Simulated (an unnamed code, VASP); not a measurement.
# Two plane-wave programs on PbS

```xyz
2
Lattice="0.0000 2.9879 2.9879 2.9879 0.0000 2.9879 2.9879 2.9879 0.0000" Properties=species:S:1:pos:R:3 pbc="T T T"
Pb    0.0000    0.0000    0.0000
S     2.9879    2.9879    2.9879
```

Alike in both runs: task single point; functional PBE0; k mesh 3 × 3 × 3; no spin polarisation.

|  | VASP | unnamed code |
| --- | --- | --- |
| version | VASP 6.6.1 | unnamed code |
| potentials or method | VASP PAW PBE potentials, release 64 (Pb_d, S), cutoff 400 eV | PAW plane waves |
| occupations | fermi-dirac, width 0.1 eV | fermi-dirac |
| valence electrons in the cell | 20 | 20 |

```tsv
	VASP	unnamed code	unnamed code less VASP
pressure (GPa)	-1.6	-1.2	+0.42
```

The unnamed code's warnings: stress exchange threshold loose, stress scf threshold loose.

The k mesh is coarse, so the values compare programs but aren't converged. Neither program's run includes spin-orbit coupling.
